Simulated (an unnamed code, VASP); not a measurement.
**NaSr2 in VASP and in the unnamed code**

```
Na Sr
1.0
    -2.39791    2.39791    3.93282
     2.39791   -2.39791    3.93282
     2.39791    2.39791   -3.93282
Na Sr
1 2
Direct
  0.00000 0.00000 0.00000
  0.59300 0.59300 0.00000
  0.40700 0.40700 0.00000
```

Alike in both runs: task single point; functional PBE; k mesh 6 × 6 × 6; occupations gaussian, width 0.1 eV; no spin polarisation.

```csv
,VASP,unnamed code
version,VASP 6.6.1,unnamed code
potentials or method,"VASP PAW PBE potentials, release 64 (Na_pv, Sr_sv)","scalar-relativistic, plane waves, PAW"
plane-wave cutoff (eV),520,420
valence electrons in the cell,27,29
```

|  | VASP | unnamed code | unnamed code less VASP |
| --- | --- | --- | --- |
| gap on the k mesh at the Fermi level (eV) | none | none | - |
| rms of the force components (eV/Å) | 71.036 | 62.322 | -8.7142 |

Atom by atom the forces differ by 8.714 eV/Å (rms over components). A gap of «none» marks a metal or a gap that the smearing closes. VASP's potentials hold 27 valence electrons a cell and the unnamed code's 29, so a difference there can come from the potentials and not from the codes.

Cost of the runs:

|  | VASP | unnamed code |
| --- | --- | --- |
| wall time | not given | 14 s |
| run on | 1 core | 1 thread |
| processor | virtual AMD Turin | Intel Xeon Platinum 8259CL (Skylake/Cascade Lake) |
| launch command | `mpirun -np 1 vasp_std > vasp.out` | `dft run input.yaml --threads 1 --pin off --max-ram 2560MiB --backend cpu --events-out ev --progress --plain --runs-dir out` |

Each run was timed once on a host shared with other jobs, which can slow it. A time includes anything else that the run computed. The unnamed code was a development build. These times show the scale of the cost.
